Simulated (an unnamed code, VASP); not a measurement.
# Two plane-wave programs on TiSi2

```xyz
6
Lattice="1.8375 -6.4375 0.0000 1.8375 6.4375 0.0000 0.0000 0.0000 3.7155" Properties=species:S:1:pos:R:3 pbc="T T T"
Ti    1.8375   -5.1180    2.7866
Ti    1.8375    5.1180    0.9289
Si    1.8375   -0.7723    2.7866
Si    1.8375    0.7723    0.9289
Si    1.8375    3.2224    2.7866
Si    1.8375   -3.2224    0.9289
```

Change from the starting cell: volume 14.650 Å^3 an atom, stretch along b over the lengths across it, relative to the relaxed cell 0.9230.

Alike in both runs: task single point; functional PBEsol; k mesh 14 × 14 × 12; occupations gaussian, width 0.15 eV; no spin polarisation.

|  | VASP | unnamed code |
| --- | --- | --- |
| version | VASP 6.6.1 | unnamed code |
| potentials or method | VASP PAW PBE potentials, release 64 (Ti_sv, Si) | scalar-relativistic, plane waves, PAW |
| plane-wave cutoff (eV) | 520 | 520 |
| valence electrons in the cell | 40 | 40 |

|  | VASP | unnamed code | unnamed code less VASP |
| --- | --- | --- | --- |
| gap on the k mesh at the Fermi level (eV) | none | none | - |
| pressure (GPa) | -7.3 | -7.4 | -0.14 |
| traceless stress, the component that is largest in VASP (GPa) | 11.50 | 11.51 | +0.019 |
| rms of the force components (eV/Å) | 0.165 | 0.164 | -0.0006 |

VASP's potentials were made for PBE, not for PBEsol, and the unnamed code warns of the same on its side. Atom by atom the forces differ by 0.001 eV/Å (rms over components). A gap of «none» marks a metal or a gap that the smearing closes.

How long it took:

|  | VASP | unnamed code |
| --- | --- | --- |
| wall time | not given | 33 s |
| run on | 1 core | 4 threads |
| processor | Intel Xeon Platinum 8259CL (Skylake/Cascade Lake) | Arm Neoverse N1 |
| launch command | `mpirun -np 1 vasp_std > vasp.out` | `dft run input.yaml --threads 4 --pin off --max-ram 8192MiB --backend cpu --events-out ev --progress --plain --runs-dir out` |

Each run was timed once on a host shared with other jobs, which can slow it. A run may also have computed things that aren't shown. The unnamed code was a development build.
